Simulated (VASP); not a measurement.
Here is a VASP 6.6.1 calculation.

File INCAR:

```
PREC = Accurate
ENCUT = 400
EDIFF = 1E-6
ISMEAR = 0
SIGMA = 0.1
LREAL = F
LASPH = T
NELM = 120
ALGO = Normal
ISIF = 2
LWAVE = F
LCHARG = F
LDIPOL = T
IDIPOL = 3
DIPOL = 0.5 0.5 0.500
GGA = PE
IVDW = 12
NBANDS = 20
GGA_COMPAT = F
NELMDL = -8
```

KPOINTS

```
Automatic mesh
0
Gamma
  6 6 1
```

The input POSCAR:

```
WSe2
1.0
    3.2856885606      0.0000000000      0.0000000000
   -1.6428442803      2.8454897624      0.0000000000
    0.0000000000      0.0000000000     32.0000000000
W Se
1 2
Direct
    0.0000000000      0.0000000000      0.5000000000
    0.3333333333      0.6666666667      0.5526392644
    0.3333333333      0.6666666667      0.4473607356
```

Potentials or basis: VASP PAW PBE potentials, release 64 (W_sv, Se).

Launch:

```bash
$ cat potpaw_PBE.64/W_sv/POTCAR potpaw_PBE.64/Se/POTCAR > POTCAR
$ mpirun -np 1 vasp_std > vasp.out
```

Task: What does it give for the largest force?

Result: 0.053 eV/Å.

Task: Predict the band gap on the k mesh.

Result: 1.65 eV, indirect (least direct gap 1.67 eV).

Task: What does it give for the dispersion energy per atom?

Result: -0.337 eV.

Forces in eV/Å, atoms in the order of the input:
```
W    0.000  0.000  0.000
Se   0.000  0.000  0.053
Se   0.000  0.000 -0.053
```

Caveat: spin-orbit coupling is left out, which moves the levels of the heavy elements.

Run time: the PBE+D3(BJ) single point behind this (3 atoms in its input) needed 60 s of wall time on one MPI rank of Intel Xeon Platinum 8559C (Emerald Rapids). The host was shared with other jobs.
